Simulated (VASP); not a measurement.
# LiF (F-43m) in VASP: notebook

LiF is run at these levels: r2SCAN, HSE06; tasks: relaxation of cell and atoms, single point.

Everything below comes from runs of VASP 6.6.1. Logs are shortened: lines on timing, memory, paths and dates and some standing lists are left out, and cuts for length are marked.

### 1 The cell of the first run

Symmetry: F-43m, No. 216, cubic system. The conventional cell has a = 4.364 Å, b = 4.364 Å, c = 4.364 Å, α = 90.00°, β = 90.00°, γ = 90.00°. Within 2.5 Å of Li (site symmetry -43m) lie 4 F at 1.89 Å. Within 2.5 Å of F (site symmetry -43m) lie 4 Li at 1.89 Å.

### 2 Relaxation of cell and atoms, r2SCAN

File POSCAR:

```
LiF
1.0
    0.0000000000      2.1819030187      2.1819030187
    2.1819030187      0.0000000000      2.1819030187
    2.1819030187      2.1819030187      0.0000000000
Li F
1 1
Direct
    0.0000000000      0.0000000000      0.0000000000
    0.2500000000      0.2500000000      0.2500000000
```

File INCAR.step1:

```
ALGO     = Normal         # electronic algorithm
EDIFF    = 1E-4           # SCF threshold, eV
ENCUT    = 600            # plane-wave cutoff, eV
GGA      = PE             # functional
ISMEAR   = -1             # smearing method
LASPH    = T              # aspherical terms in the spheres
LCHARG   = F              # write CHGCAR
LREAL    = F              # projectors in reciprocal space
LWAVE    = T              # write WAVECAR
NELM     = 60             # most SCF steps
PREC     = Accurate       # precision mode
SIGMA    = 0.02           # smearing width, eV
```

File INCAR.step2:

```
ALGO     = Normal         # electronic algorithm
EDIFF    = 1E-6           # SCF threshold, eV
EDIFFG   = -0.005         # ionic threshold
ENCUT    = 600            # plane-wave cutoff, eV
IBRION   = 2              # ionic algorithm
ISIF     = 3              # what is computed and relaxed
ISMEAR   = -1             # smearing method
ISTART   = 1            
LASPH    = T              # aspherical terms in the spheres
LCHARG   = F              # write CHGCAR
LMIXTAU  = T            
LREAL    = F              # projectors in reciprocal space
LWAVE    = F              # write WAVECAR
METAGGA  = R2SCAN         # meta-GGA
NELM     = 60             # most SCF steps
NSW      = 80             # ionic steps
PREC     = Accurate       # precision mode
SIGMA    = 0.02           # smearing width, eV
```

File KPOINTS:

```
k-points
0
Gamma
  10 10 10
```

Potentials or basis: VASP PAW PBE potentials, release 64 (Li_sv, F).

On the command line:

```bash
> cat potpaw_PBE.64/Li_sv/POTCAR potpaw_PBE.64/F/POTCAR > POTCAR
> cp INCAR.step1 INCAR
> mpirun -np 1 vasp_std > vasp.out
> cp INCAR.step2 INCAR
> mpirun -np 1 vasp_std > vasp.out
```

OUTCAR:

```text
EDIFF = 1E-6
   EDIFFG = -0.005
   ENCUT = 600
   IBRION = 2
   ISIF = 3
   ISMEAR = -1
   ISTART = 1
   LASPH = T
   LREAL = F
   METAGGA = R2SCAN
   NELM = 60
   NSW = 80
   PREC = Accurate

 ion  position               nearest neighbor table
   1  0.000  0.000  0.000-   2 1.89   2 1.89   2 1.89   2 1.89
   2  0.250  0.250  0.250-   1 1.89   1 1.89   1 1.89   1 1.89

  LATTYP: Found a face centered cubic cell.
 ALAT       =     4.3638060374

  Lattice vectors:

 A1 = (   0.0000000000,   2.1819030187,   2.1819030187)
 A2 = (   2.1819030187,   0.0000000000,   2.1819030187)
 A3 = (   2.1819030187,   2.1819030187,   0.0000000000)

Analysis of symmetry for initial positions (statically):
=====================================================================
 Subroutine PRICEL returns:
 Original cell was already a primitive cell.

 Routine SETGRP: Setting up the symmetry group for a
 face centered cubic supercell.

 Subroutine GETGRP returns: Found 24 space group operations
 (whereof 24 operations were pure point group operations)
 out of a pool of 48 trial point group operations.

The static configuration has the point symmetry T_d .

Analysis of symmetry for dynamics (positions and initial velocities):
=====================================================================
 Subroutine PRICEL returns:
 Original cell was already a primitive cell.

 Routine SETGRP: Setting up the symmetry group for a
 face centered cubic supercell.

 Subroutine GETGRP returns: Found 24 space group operations
 (whereof 24 operations were pure point group operations)
 out of a pool of 48 trial point group operations.

The dynamic configuration has the point symmetry T_d .

 Subroutine INISYM returns: Found 24 space group operations
 (whereof 24 operations are pure point group operations),
 and found     1 'primitive' translations

----------------------------------------------------------------------------------------

                                     Primitive cell

  volume of cell :      20.7748

  direct lattice vectors                    reciprocal lattice vectors
     0.000000000  2.181903019  2.181903019    -0.229157756  0.229157756  0.229157756
     2.181903019  0.000000000  2.181903019     0.229157756 -0.229157756  0.229157756
     2.181903019  2.181903019  0.000000000     0.229157756  0.229157756 -0.229157756

  length of vectors
     3.085676841  3.085676841  3.085676841     0.396912877  0.396912877  0.396912877

  position of ions in fractional coordinates (direct lattice)
     0.000000000  0.000000000  0.000000000
     0.250000000  0.250000000  0.250000000

  ion indices of the primitive-cell ions
   primitive index   ion index
                 1           1
                 2           2

----------------------------------------------------------------------------------------

 KPOINTS: k-points

Automatic generation of k-mesh.
 Grid dimensions read from file:
 generate k-points for:   10   10   10

 Generating k-lattice:

  Cartesian coordinates                     Fractional coordinates (reciprocal lattice)
    -0.022915776  0.022915776  0.022915776     0.100000000  0.000000000  0.000000000
     0.022915776 -0.022915776  0.022915776     0.000000000  0.100000000  0.000000000
     0.022915776  0.022915776 -0.022915776     0.000000000  0.000000000  0.100000000

  Length of vectors
     0.039691288  0.039691288  0.039691288

  Shift w.r.t. Gamma in fractional coordinates (k-lattice)
     0.000000000  0.000000000  0.000000000

 Subroutine IBZKPT returns following result:
 ===========================================

 Found     47 irreducible k-points:

 Following reciprocal coordinates:
            Coordinates               Weight
  0.000000  0.000000  0.000000      1.000000
  0.100000  0.000000  0.000000      8.000000
  0.200000  0.000000  0.000000      8.000000
  0.300000  0.000000  0.000000      8.000000
  0.400000  0.000000  0.000000      8.000000
  0.500000  0.000000  0.000000      4.000000
[... 16 lines left out ...]
  0.300000  0.300000  0.000000      6.000000
[... 37 lines left out ...]
   IALGO  =     38    algorithm
   IMIX   =      4    mixing-type and parameters
     AMIX     =   0.40;   BMIX     =  1.00
     AMIX_MAG =   1.60;   BMIX_MAG =  1.00
  volume/ion in A,a.u.               =      10.39        70.10
  Fermi-wavevector in a.u.,A,eV,Ry     =   1.283008  2.424534 22.396682  1.646110
  Thomas-Fermi vector in A             =   2.415286
   LORBIT       =      0    0 simple, 1 ext, 2 COOP (PROOUT), +10 PAW based schemes
   METAGGA = R2SCAN    functional components
   LHFCALC =     F    Hartree Fock is set to
   AEXX    =    0.0000 exact exchange contribution
   IVDW    =     0    specifies the selected vdW correction
   LEPSILON=     F    determine dielectric tensor
   LRPA    =     F    only Hartree local field effects (RPA)
 conjugate gradient relaxation of ions
 non-spin polarized calculation
  energy-cutoff  :      600.00
  volume of cell :       20.77
 maximum number of plane-waves:       701
 NGX is ok and might be reduce to    28

--------------------------------------- Ionic step        1  -------------------------------------------

 number of electron       9.9999997 magnetization

 Free energy of the ion-electron system (eV)
  ---------------------------------------------------
  ext. energy  EPLUGINS =         0.00000000
  ---------------------------------------------------
  free energy    TOTEN  =       -11.80297160 eV

  energy without entropy =      -11.80297160  energy(sigma->0) =      -11.80297160

------------------------ aborting loop because EDIFF is reached ----------------------------------------

  FORCE on cell =-STRESS in cart. coord.  units (eV):
  Direction    XX          YY          ZZ          XY          YZ          ZX
  --------------------------------------------------------------------------------------
  -------------------------------------------------------------------------------------
  Total       -0.4138749     -0.4138749     -0.4138749      0.0000000      0.0000000      0.0000000
  in kB      -31.9185677    -31.9185677    -31.9185677      0.0000000      0.0000000      0.0000000
  external PRESSURE =     -31.9185677 kB  Pullay stress =       0.0000000 kB
[... 93 lines left out ...]
  energy  without entropy=      -11.8150482273  energy(sigma->0) =      -11.81504823

--------------------------------------- Ionic step        4  -------------------------------------------

 number of electron      10.0000003 magnetization

 Free energy of the ion-electron system (eV)
  ---------------------------------------------------
  ext. energy  EPLUGINS =         0.00000000
  ---------------------------------------------------
  free energy    TOTEN  =       -11.81509858 eV

  energy without entropy =      -11.81509858  energy(sigma->0) =      -11.81509858

 E-fermi :  -2.6288     XC(G=0):  -9.4286

 val. band max:       -3.1294899067   @ k =   0.0000   0.0000   0.0000
 cond. band min:       5.6802569028   @ k =   0.0000   0.0000   0.0000
 fundamental gap:      8.8097468095
 Fermi energy:        -2.6288076130

 k-point     1 :       0.0000    0.0000    0.0000
  band No.  band energies     occupation
      1     -44.5431      2.00000
      2     -23.5963      2.00000
      3      -3.1295      2.00000
      4      -3.1295      2.00000
      5      -3.1295      2.00000
      6       5.6803      0.00000
      7      18.0035      0.00000
      8      18.0035      0.00000
      9      18.0037      0.00000
[... 265 lines left out ...]
 k-point    24 :       0.4000    0.3000    0.0000
  band No.  band energies     occupation
      1     -44.5000      2.00000
      2     -23.4216      2.00000
      3      -4.4163      2.00000
      4      -3.7621      2.00000
      5      -3.7536      2.00000
      6       8.2361      0.00000
      7      14.5972      0.00000
      8      17.7871      0.00000
      9      17.8692      0.00000

 [... further k-points ...]

------------------------ aborting loop because EDIFF is reached ----------------------------------------

  FORCE on cell =-STRESS in cart. coord.  units (eV):
  Direction    XX          YY          ZZ          XY          YZ          ZX
  --------------------------------------------------------------------------------------
  -------------------------------------------------------------------------------------
  Total       -0.0005972     -0.0005972     -0.0005972      0.0000000      0.0000000      0.0000000
  in kB       -0.0488993     -0.0488993     -0.0488993      0.0000000      0.0000000      0.0000000
  external PRESSURE =      -0.0488993 kB  Pullay stress =       0.0000000 kB
[... 17 lines left out ...]
  FREE ENERGIE OF THE ION-ELECTRON SYSTEM (eV)
  ---------------------------------------------------
  free  energy   TOTEN  =       -11.8150985828 eV

  energy  without entropy=      -11.8150985828  energy(sigma->0) =      -11.81509858

 reached required accuracy - stopping structural energy minimisation
```

Wall time 2.1 min (1 thread of AMD EPYC 9R45 (Zen 5), shared host); peak memory 0.13 GiB.

What came out:

```yaml
Free_energy: -11.8151 eV
Relaxed_volume: 9.78 Å³/atom
Relaxed_cell: a = 3.025 Å, b = 3.025 Å, c = 3.025 Å, α = 60.00°, β = 60.00°, γ = 60.00°
Space_group_after_relaxing_to_0.1_Å: F-43m (No. 216)
Energy_gained_by_relaxing: 6.1 meV/atom
Ionic_steps: 4
Pressure_after_relaxing: 0.0 GPa
Band_gap_on_the_k_mesh: 8.81 eV
```

Step by step:
```tsv
step	energy change (eV)	largest force (eV/Å)	pressure (GPa)	volume (Å³)
1	0.0000	0.0000	-3.19	20.77
2	-0.0093	0.0000	-1.64	20.16
3	-0.0121	0.0000	0.14	19.52
4	-0.0121	0.0000	0.00	19.57
```

Final structure:
```
Li F
1.0
     0.00000    2.13881    2.13881
     2.13881    0.00000    2.13881
     2.13881    2.13881    0.00000
Li F
1 1
Cartesian
  0.0000 0.0000 0.0000
  1.0694 1.0694 1.0694
```

Levels at points of the mesh, in eV from the valence-band top:
```csv
k point,band 2,band 3,band 4,band 5,band 6,band 7,band 8,band 9
"(0.00, 0.00, 0.00)",-20.47,0.00,0.00,0.00,8.81,21.13,21.13,21.13
"(0.50, 0.00, 0.00)",-20.30,-1.99,-0.26,-0.26,12.92,16.13,20.56,20.56
"(0.50, 0.50, 0.00)",-20.25,-1.39,-0.81,-0.81,11.39,17.07,21.08,21.08
```

Caveat: the cutoff is under 1.25 times the usual one of these potentials, so pressure, stress and relaxed cells hold a basis-set (Pulay) error; the structure was generated, so it needn't be the stable form of LiF; the PAW data sets were made with another functional, which shifts forces and pressure a little. A k mesh can miss the band edges.

### 3 Single point, HSE06

This run uses another cell than the first one, of 10.01 Å³/atom.

File POSCAR:

```
LiF
1.0
    0.0000000000      2.1549813046      2.1549813046
    2.1549813046      0.0000000000      2.1549813046
    2.1549813046      2.1549813046      0.0000000000
Li F
1 1
Direct
    0.0000000000      0.0000000000      0.0000000000
    0.2500000000      0.2500000000      0.2500000000
```

File INCAR.step1:

```
SYSTEM = LiF
ALGO     = Normal         ! electronic algorithm
EDIFF    = 1E-5           ! SCF threshold, eV
ENCUT    = 520            ! plane-wave cutoff, eV
GGA      = PE             ! functional
ISIF     = 2              ! what is computed and relaxed
ISMEAR   = -1             ! smearing method
LASPH    = .True.         ! aspherical terms in the spheres
LCHARG   = .False.        ! write CHGCAR
LREAL    = .False.        ! projectors in reciprocal space
LWAVE    = .True.         ! write WAVECAR
NBANDS   = 12             ! bands
NELM     = 80             ! most SCF steps
PREC     = Accurate       ! precision mode
SIGMA    = 0.02           ! smearing width, eV
```

File INCAR.step2:

```
SYSTEM = LiF
ALGO     = Normal         ! electronic algorithm
EDIFF    = 1E-6           ! SCF threshold, eV
ENCUT    = 520            ! plane-wave cutoff, eV
GGA      = PE             ! functional
HFSCREEN = 0.2079         ! screening, 1/A
ISIF     = 2              ! what is computed and relaxed
ISMEAR   = -1             ! smearing method
ISTART   = 1            
LASPH    = .True.         ! aspherical terms in the spheres
LCHARG   = .False.        ! write CHGCAR
LHFCALC  = .True.         ! exact exchange
LREAL    = .False.        ! projectors in reciprocal space
LWAVE    = .False.        ! write WAVECAR
NBANDS   = 12             ! bands
NELM     = 80             ! most SCF steps
PREC     = Accurate       ! precision mode
PRECFOCK = Normal       
SIGMA    = 0.02           ! smearing width, eV
```

File KPOINTS:

```
k-points
0
Gamma
  6 6 6
  0 0 0
```

Potentials or basis: VASP PAW PBE potentials, release 64 (Li_sv, F).

On the command line:

```bash
> cat potpaw_PBE.64/Li_sv/POTCAR potpaw_PBE.64/F/POTCAR > POTCAR
> cp INCAR.step1 INCAR
> mpirun -np 1 vasp_std > vasp.out
> cp INCAR.step2 INCAR
> mpirun -np 1 vasp_std > vasp.out
```

It took 3.5 min on 1 thread of AMD EPYC 9R45 (Zen 5), shared host; peak memory 0.21 GiB.

It converged, with:

```
Free energy            : -11.3584 eV
Band gap on the k mesh : 10.00 eV
```

Levels at points of the mesh, in eV from the valence-band top:
```
           k point  band 2  band 3  band 4  band 5  band 6  band 7  band 8  band 9
(0.00, 0.00, 0.00)  -20.88    0.00    0.00    0.00   10.00   21.86   21.86   21.86
(0.50, 0.00, 0.00)  -20.69   -2.02   -0.27   -0.27   14.18   17.21   21.46   21.46
(0.50, 0.50, 0.00)  -20.63   -1.46   -0.82   -0.82   12.74   18.25   21.99   21.99
```

Caveat: the k points lie up to 0.42 Å⁻¹ apart; the cutoff is under 1.25 times the usual one of these potentials, so pressure, stress and relaxed cells hold a basis-set (Pulay) error; the structure was generated, so it needn't be the stable form of LiF; the PAW data sets were made with another functional, which shifts forces and pressure a little.

### 4 Relaxation of cell and atoms, HSE06

This run uses another cell than the first one, of 9.86 Å³/atom.

File POSCAR:

```
LiF
1.0
    0.0000000000      2.1446105349      2.1446105349
    2.1446105349      0.0000000000      2.1446105349
    2.1446105349      2.1446105349      0.0000000000
Li F
1 1
Direct
    0.0000000000      0.0000000000      0.0000000000
    0.2500000000      0.2500000000      0.2500000000
```

File INCAR.step1:

```
SYSTEM = LiF
PREC = Accurate ; ENCUT = 600
EDIFF = 1E-5 ; ISMEAR = -1
SIGMA = 0.02 ; LREAL = .False.
LASPH = .True. ; NELM = 80
ALGO = Normal ; LWAVE = .True.
LCHARG = .False. ; GGA = PE
NBANDS = 12
```

File INCAR.step2:

```
SYSTEM = LiF
PREC = Accurate ; ENCUT = 600
EDIFF = 1E-7 ; ISMEAR = -1
SIGMA = 0.02 ; LREAL = .False.
LASPH = .True. ; NELM = 80
ALGO = Normal ; ISIF = 3
LWAVE = .False. ; LCHARG = .False.
GGA = PE ; LHFCALC = .True.
HFSCREEN = 0.2079 ; PRECFOCK = Normal
IBRION = 2 ; NSW = 80
EDIFFG = -0.005 ; ISTART = 1
```

File KPOINTS:

```
regular mesh
0
Gamma
  6 6 6
  0 0 0
```

On the command line:

```bash
> cat potpaw_PBE.64/Li_sv/POTCAR potpaw_PBE.64/F/POTCAR > POTCAR
> cp INCAR.step1 INCAR
> mpirun -np 1 vasp_std > vasp.out
> cp INCAR.step2 INCAR
> mpirun -np 1 vasp_std > vasp.out
```

It took 13 min on 1 thread of AMD EPYC 9R45 (Zen 5), shared host; peak memory 0.21 GiB.

Results (log left out):

| Property | Result |
| --- | --- |
| Free energy | -11.3594 eV |
| Relaxed volume | 9.96 Å³/atom |
| Relaxed cell | a = 3.043 Å, b = 3.043 Å, c = 3.043 Å, α = 60.00°, β = 60.00°, γ = 60.00° |
| Space group after relaxing (to 0.1 Å) | F-43m (No. 216) |
| Energy gained by relaxing | 0.2 meV/atom |
| Ionic steps | 3 |
| Pressure after relaxing | 0.0 GPa |
| Band gap on the k mesh | 10.03 eV |

Step by step:
```
step  energy change (eV)  largest force (eV/Å)  pressure (GPa)  volume (Å³)
   1              0.0000                0.0000            0.58        19.73
   2             -0.0003                0.0000            0.29        19.83
   3             -0.0004                0.0000            0.01        19.93
```

Final structure:
```
Li F
1.0
     0.00000    2.15182    2.15182
     2.15182    0.00000    2.15182
     2.15182    2.15182    0.00000
Li F
1 1
Cartesian
  0.0000 0.0000 0.0000
  1.0759 1.0759 1.0759
```

Levels at points of the mesh, in eV from the valence-band top:
```csv
k point,band 3,band 4,band 5,band 6,band 7,band 8
"(0.00, 0.00, 0.00)",0.00,0.00,0.00,10.03,21.90,21.90
"(0.50, 0.00, 0.00)",-2.04,-0.27,-0.27,14.22,17.25,21.50
"(0.50, 0.50, 0.00)",-1.47,-0.83,-0.83,12.76,18.29,22.04
```

Caveat: the k points lie up to 0.42 Å⁻¹ apart in the final cell; the cutoff is under 1.25 times the usual one of these potentials, so pressure, stress and relaxed cells hold a basis-set (Pulay) error; the structure was generated, so it needn't be the stable form of LiF; the PAW data sets were made with another functional, which shifts forces and pressure a little.

### 5 Summary

```tsv
task	level	cell	k mesh	cutoff (eV)	grid for exact exchange (PRECFOCK)	share of exact exchange	screening parameter	gap on the mesh (eV)	pressure (GPa)	relaxed volume (Å³/atom)
relaxation of cell and atoms	r2SCAN	relaxed from a = 3.086 Å, angles 60.0°, 2 atoms	10 × 10 × 10	600	-	-	-	8.81	0.0	9.78
single point	HSE06	a = 3.048 Å, angles 60.0°, 2 atoms	6 × 6 × 6	520	Normal	0.25	0.2079 1/Å	10.00	-	-
relaxation of cell and atoms	HSE06	relaxed from a = 3.033 Å, angles 60.0°, 2 atoms	6 × 6 × 6	600	Normal	0.25	0.2079 1/Å	10.03	0.0	9.96
```

Alike in all rows: potentials or basis VASP PAW PBE potentials, release 64 (Li_sv, F); no spin polarisation; smearing fermi-dirac 0.02 eV.

Caveats: some runs use coarse meshes; the cutoff is under 1.25 times the usual one of these potentials, so pressure, stress and relaxed cells hold a basis-set (Pulay) error; the structure was generated, so it needn't be the stable form of LiF; the PAW data sets were made with another functional, which shifts forces and pressure a little.

Absolute energies hang on the potentials; compare differences alone.
